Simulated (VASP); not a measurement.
Wanted: the native input for a VASP 6.6.1 run.

* Task: single point
* Functional: PBE
* Potentials or basis: VASP PAW PBE potentials, release 64 (Hg, H, F)
* Cutoff: 600 eV
* k mesh: 3 × 3 × 3
* Occupations: gaussian, width 0.15 eV
* Spin: no spin polarisation
* Dipole correction: no
* Further INCAR settings: ALGO = Normal; EDIFF = 1e-06; NBANDS = 26

The structure of Hg2H3F lies in POSCAR:

```
Hg2H3F
1.0
    2.6707405033     -3.9255437563      0.0000000000
    2.6707405033      3.9255437563      0.0000000000
    0.0000000000      0.0000000000      3.5202826128
Hg H F
2 3 1
Direct
    0.5000000000      0.0000000000      0.5000000000
    0.0000000000      0.5000000000      0.5000000000
    0.7414172611      0.2585827389      0.0000000000
    0.2585827389      0.7414172611      0.0000000000
    0.5000000000      0.5000000000      0.5000000000
    0.0000000000      0.0000000000      0.0000000000
```

The cell was generated, and may not be a known phase.

The input as run:

INCAR

```
PREC = Accurate
ENCUT = 600
EDIFF = 1E-6
ISMEAR = 0
SIGMA = 0.15
LREAL = F
LASPH = T
NELM = 120
ALGO = Normal
ISIF = 2
LWAVE = F
LCHARG = F
GGA = PE
NBANDS = 26
GGA_COMPAT = F
```

KPOINTS

```
Automatic mesh
0
Gamma
  3 3 3
```

Potentials or basis: VASP PAW PBE potentials, release 64 (Hg, H, F).

Command:

```sh
$ cat potpaw_PBE.64/Hg/POTCAR potpaw_PBE.64/H/POTCAR potpaw_PBE.64/F/POTCAR > POTCAR
$ mpirun -np 1 vasp_std > vasp.out
```

Results of the run:

```json
{
  "Pressure": "0.2 GPa",
  "Largest force": "0.032 eV/Å",
  "Band gap on the k mesh": "zero (bands 17 and 18 overlap by 0.70 eV)"
}
```

Caveat: the k points lie up to 0.59 Å⁻¹ apart, too coarse for converged energies and pressures of a metal; spin-orbit coupling is left out, which moves the levels of the heavy elements.

It used 21 s of CPU time on 1 thread of Intel(R) Xeon(R) Processor (Emerald Rapids), with other jobs on the host.
